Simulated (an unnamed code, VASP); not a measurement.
Al3SiSe4: VASP beside the unnamed code

```
CELL_PARAMETERS angstrom
5.48165 0.00126 -0.00001
0.00123 5.48132 0.00023
-2.74151 -2.74109 5.44706
ATOMIC_POSITIONS crystal
Al 0.25001 0.74995 0.50006
Al 0.99992 0.00005 0.00016
Al 0.74993 0.24993 0.49991
Si 0.50010 0.49986 0.00011
Se 0.99997 0.49989 0.99997
Se 0.74833 0.74836 0.49651
Se 0.50003 0.00021 0.00000
Se 0.25171 0.25173 0.50329
```

Change from the starting cell: cell x1, atoms moved at random (sigma 0.05 Å) and cell strained at random (1.5 %), then relaxed without symmetry.

Alike in both runs: functional PBE; k mesh 4 × 4 × 4; occupations gaussian, width 0.2 eV; no spin polarisation.

The unnamed code relaxed the structure, and its values are those at the end. VASP's run is a single point on that final structure, the one shown.

|  | VASP | unnamed code |
| --- | --- | --- |
| version | VASP 6.6.1 | unnamed code |
| potentials or method | VASP PAW PBE potentials, release 64 (Al, Si, Se) | scalar-relativistic, plane waves, PAW |
| plane-wave cutoff (eV) | 520 | 420 |
| valence electrons in the cell | 37 | 77 |

|  | VASP | unnamed code | unnamed code less VASP |
| --- | --- | --- | --- |
| gap on the k mesh at the Fermi level (eV) | none | none | - |
| pressure (GPa) | 0.0 | 0.0 | -0.02 |

A gap of «none» marks a metal or a gap that the smearing closes. VASP's potentials hold 37 valence electrons a cell and the unnamed code's 77, so a difference there can come from the potentials and not from the codes.

How long it took:

- unnamed code: 188 s of wall time on 1 thread of an Arm Neoverse V2, started by `dft run input.yaml --threads 1 --pin off --max-ram 2560MiB --backend cpu --events-out ev --progress --plain --runs-dir out`.

Each time is that of a single run on a host shared with other jobs, which can slow it. The unnamed code's time covers its whole relaxation, of 7 steps. The unnamed code was a development build. These times show the scale of the cost.
